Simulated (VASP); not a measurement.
A run of VASP 6.6.1:

Contents of INCAR:

```
PREC = Accurate
ENCUT = 600
EDIFF = 1E-6
ISMEAR = -1
SIGMA = 0.02
LREAL = False
LASPH = True
NELM = 120
ALGO = Normal
ISIF = 2
LWAVE = False
LCHARG = True
GGA = PE
LELF = True
LVHAR = True
NBANDS = 35
GGA_COMPAT = False
```

Contents of KPOINTS:

```
regular mesh
0
Gamma
  3 3 5
```

The input POSCAR:

```
SnO2
1.0
    4.8032937547      0.0000000000      0.0000000000
    0.0000000000      4.8032937547      0.0000000000
    0.0000000000      0.0000000000      3.2205969692
Sn O
2 4
Direct
    0.0000000000      0.0000000000      0.0000000000
    0.5000000000      0.5000000000      0.5000000000
    0.3065865594      0.3065865594      0.0000000000
    0.1934134406      0.8065865594      0.5000000000
    0.6934134406      0.6934134406      0.0000000000
    0.8065865594      0.1934134406      0.5000000000
```

Potentials or basis: VASP PAW PBE potentials, release 64 (Sn_d, O).

Run with:

```bash
$ cat potpaw_PBE.64/Sn_d/POTCAR potpaw_PBE.64/O/POTCAR > POTCAR
$ mpirun -np 1 vasp_std > vasp.out
```

Hardware: 1 thread of Intel Xeon 8481C, with other jobs on the host.

Question: How long does it take, and how much memory?

Answer: It took 50 s on 1 thread of Intel Xeon 8481C, with other jobs on the host, peak memory 0.2 GiB. Counts: scf iterations 14, k points 9.
